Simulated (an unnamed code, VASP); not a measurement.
**Mg2CdS3: VASP beside the unnamed code**

```
CELL_PARAMETERS angstrom
-1.88576 1.88576 8.00413
1.88576 -1.88576 8.00413
1.88576 1.88576 -8.00413
ATOMIC_POSITIONS crystal
Mg 0.66705 0.66705 0.00000
Mg 0.33295 0.33295 0.00000
Cd 0.00000 0.00000 0.00000
S 0.17007 0.17007 0.00000
S 0.82993 0.82993 0.00000
S 0.50000 0.50000 0.00000
```

Alike in both runs: task relaxation of cell and atoms; functional PBE; k mesh 10 × 10 × 10; occupations gaussian, width 0.02 eV; no spin polarisation.

|  | VASP | unnamed code |
| --- | --- | --- |
| version | VASP 6.6.1 | unnamed code |
| potentials or method | VASP PAW PBE potentials, release 64 (Mg, Cd, S) | scalar-relativistic, plane waves, PAW |
| plane-wave cutoff (eV) | 600 | 420 |
| valence electrons in the cell | 34 | 58 |

The unnamed code gave:

* gap on the k mesh at the Fermi level, each at its own relaxed structure (eV): 1.25
* relaxed volume (Å³/atom): 18.97
* relaxed length of the cell vector where the two differ most in proportion (Å): 8.440

What did VASP give for the same quantities?

gap on the k mesh at the Fermi level, each at its own relaxed structure (eV): 1.25; relaxed volume (Å³/atom): 18.97; relaxed length of the cell vector where the two differ most in proportion (Å): 8.437.

VASP's potentials hold 34 valence electrons a cell and the unnamed code's 58, so a difference there can come from the potentials and not from the codes.

How long it took:

- unnamed code: 94 s of wall time on 1 thread of an AMD EPYC 7R43 (Zen 3), started by `dft run input.yaml --threads 1 --pin off --max-ram 2560MiB --backend cpu --events-out ev --progress --plain --runs-dir out`.

Each run was timed once on a shared host, so it is rough. The unnamed code's time covers its whole relaxation, of 4 steps. The unnamed code was a development build.
